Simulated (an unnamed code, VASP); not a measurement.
## Two plane-wave programs on Mo

```
Mo
1.0
     3.16080    0.00000    0.00000
     0.00000    3.16080    0.00000
     0.00000    0.00000   28.64320
Mo
9
Cartesian
  0.0000 0.0000 8.1844
  1.5804 1.5804 9.5537
  0.0000 0.0000 11.1814
  1.5804 1.5804 12.7494
  0.0000 0.0000 14.3216
  1.5804 1.5804 15.8938
  0.0000 0.0000 17.4618
  1.5804 1.5804 19.0895
  0.0000 0.0000 20.4588
```

Alike in both runs: functional PBE; k mesh 10 × 10 × 1; no spin polarisation.

The unnamed code relaxed the structure, and its values are those at the end. VASP's run is a single point on that final structure, the one shown.

|  | VASP | unnamed code |
| --- | --- | --- |
| version | VASP 6.6.1 | unnamed code |
| potentials or method | VASP PAW PBE potentials, release 64 (Mo_sv) | plane-wave PAW, scalar-relativistic |
| plane-wave cutoff (eV) | 520 | 420 |
| occupations | methfessel-paxton of order 1, width 0.1 eV | cold, width 0.1 eV |
| valence electrons in the cell | 126 | 126 |

VASP gave:

```
rms of the force components (eV/Å)         : 0.008
work function, face that differs most (eV) : 3.85
```

Question: Which values does the unnamed code return?

Answer: rms of the force components (eV/Å): 0.001; work function, face that differs most (eV): 3.86.

Time and hardware:

- unnamed code: 84 s of wall time on 2 threads of an Intel Xeon at 2.3 GHz, started by `dft run input.yaml --threads 2 --pin off --max-ram 4096MiB --backend cpu --events-out ev --progress --plain --runs-dir out`.

Each time is that of a single run on a host shared with other jobs, which can slow it. The unnamed code's time covers its whole relaxation, of 5 steps. The unnamed code was a development build.
